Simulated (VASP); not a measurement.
Write the native input for VASP 6.6.1 that does the following.

```yaml
Task: single point
Functional: PBE
Potentials_or_basis: VASP PAW PBE potentials, release 64 (Si, N)
Cutoff: 600 eV
k_mesh: 4 × 4 × 4
Occupations: gaussian, width 0.2 eV
Spin: no spin polarisation
Dipole_correction: no
Further_INCAR_settings: ALGO = Normal; EDIFF = 1e-06; NBANDS = 22
```

The structure of Si5N lies in POSCAR:

```
Si5N
1.0
   -2.4938827626      3.0891627708      2.8029500834
    2.4938827626     -3.0891627708      2.8029500834
    2.4938827626      3.0891627708     -2.8029500834
Si N
5 1
Direct
    0.0000000000      0.0000000000      0.5000000000
    0.5000000000      0.5000000000      0.5000000000
    0.0000000000      0.5000000000      0.0000000000
    0.5000000000      0.0000000000      0.0000000000
    0.5000000000      0.5000000000      0.0000000000
    0.0000000000      0.5000000000      0.5000000000
```

The cell was generated, and may not be a known phase.

One way to write it, as run:

INCAR

```
PREC = Accurate
ENCUT = 600
EDIFF = 1E-6
ISMEAR = 0
SIGMA = 0.2
LREAL = False
LASPH = True
NELM = 120
ALGO = Normal
ISIF = 2
LWAVE = False
LCHARG = False
GGA = PE
NBANDS = 22
GGA_COMPAT = False
```

KPOINTS

```
regular mesh
0
Gamma
  4 4 4
```

Potentials or basis: VASP PAW PBE potentials, release 64 (Si, N).

Launch:

```console
$ cat potpaw_PBE.64/Si/POTCAR potpaw_PBE.64/N/POTCAR > POTCAR
$ mpirun -np 1 vasp_std > vasp.out
```

It gave:

```yaml
Pressure: 0.1 GPa
Band_gap_on_the_k_mesh: zero (an odd number of electrons rules out a gap without spin polarisation)
```

Caveat: the k points lie up to 0.40 Å⁻¹ apart, too coarse for converged energies and pressures of a metal; an odd number of electrons without spin polarisation forces a metal; a magnetic or distorted state may lie lower.

It took 38 s on 1 thread of Intel Xeon 8481C, on a shared host, peak memory 0.24 GiB.
